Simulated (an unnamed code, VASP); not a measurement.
Two plane-wave programs on SnO2

```
Sn O
1.0
     4.76866    0.00000    0.00000
     0.00000    4.77007    0.00000
     0.00000    0.00000    3.08350
Sn O
2 4
Direct
  0.50000 0.50000 0.50000
  0.00000 0.00000 0.00000
  0.30399 0.30417 0.00000
  0.80399 0.19583 0.50000
  0.19601 0.80417 0.50000
  0.69601 0.69583 0.00000
```

Change from the starting cell: strain along c alone, the other axes held, atoms relaxed: -4.0 %.

Alike in both runs: functional PBEsol; k mesh 6 × 6 × 8; occupations gaussian, width 0.02 eV; no spin polarisation.

The unnamed code relaxed the structure, and its values are those at the end. VASP's run is a single point on that final structure, the one shown.

|  | VASP | unnamed code |
| --- | --- | --- |
| version | VASP 6.6.1 | unnamed code |
| potentials or method | VASP PAW PBE potentials, release 64 (Sn_d, O) | scalar-relativistic, plane waves, PAW |
| plane-wave cutoff (eV) | 520 | 420 |
| valence electrons in the cell | 52 | 52 |

```csv
,VASP,unnamed code,unnamed code less VASP
gap on the k mesh at the Fermi level (eV),1.45,1.46,+0.005
least direct gap on the mesh (eV),1.45,1.46,+0.005
pressure (GPa),11.1,10.4,-0.76
rms of the force components (eV/Å),0.012,0.000,-0.0117
```

VASP's potentials were made for PBE, not for PBEsol. The unnamed code's warnings: stress scf threshold loose.

Run times:

|  | unnamed code | VASP |
| --- | --- | --- |
| wall time | 24 s | not given |
| run on | 1 thread | 1 core |
| processor | Arm Neoverse V2 | AMD EPYC 9R45 (Zen 5) |
| launch command | `dft run input.yaml --threads 1 --pin off --max-ram 2560MiB --backend cpu --events-out ev --progress --plain --runs-dir out` | `mpirun -np 1 vasp_std > vasp.out` |

Each time is that of a single run on a shared host, so it is rough. The unnamed code's time covers its whole relaxation, of 4 steps. The unnamed code was a development build.
